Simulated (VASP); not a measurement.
A run of VASP 6.6.1:

INCAR

```
SYSTEM = TiO2
PREC = Accurate
ENCUT = 600
EDIFF = 1E-6
ISMEAR = 0
SIGMA = 0.01
LREAL = .FALSE.
LASPH = .TRUE.
NELM = 80
ALGO = Normal
ISIF = 3
LWAVE = .FALSE.
LCHARG = .FALSE.
IBRION = 2
NSW = 100
EDIFFG = -0.002
PSTRESS = 100.0
```

KPOINTS

```
Automatic mesh
0
G
  6 6 8
  0 0 0
```

The input POSCAR:

```
TiO2
1.0
    4.5481613860      0.0000000000      0.0000000000
    0.0000000000      4.5481613860      0.0000000000
    0.0000000000      0.0000000000      2.9171283508
Ti O
2 4
Direct
    0.0000000000      0.0000000000      0.0000000000
    0.5000000000      0.5000000000      0.5000000000
    0.3039661003      0.3039661003      0.0000000000
    0.1960338997      0.8039661003      0.5000000000
    0.6960338997      0.6960338997      0.0000000000
    0.8039661003      0.1960338997      0.5000000000
```

Potentials or basis: VASP PAW LDA potentials, release 64 (Ti_sv, O).

Launch:

```sh
$ cat potpaw_LDA.64/Ti_sv/POTCAR potpaw_LDA.64/O/POTCAR > POTCAR
$ mpirun -np 1 vasp_std > vasp.out
```

Hardware: 1 thread of Intel Xeon 8259CL, with other jobs on the host.

How long does it take, and how much memory?

Wall time 16 min on 1 thread of Intel Xeon 8259CL, on a shared host, peak memory 0.22 GiB. Counts: scf iterations 99, k points 50, ion steps 18.
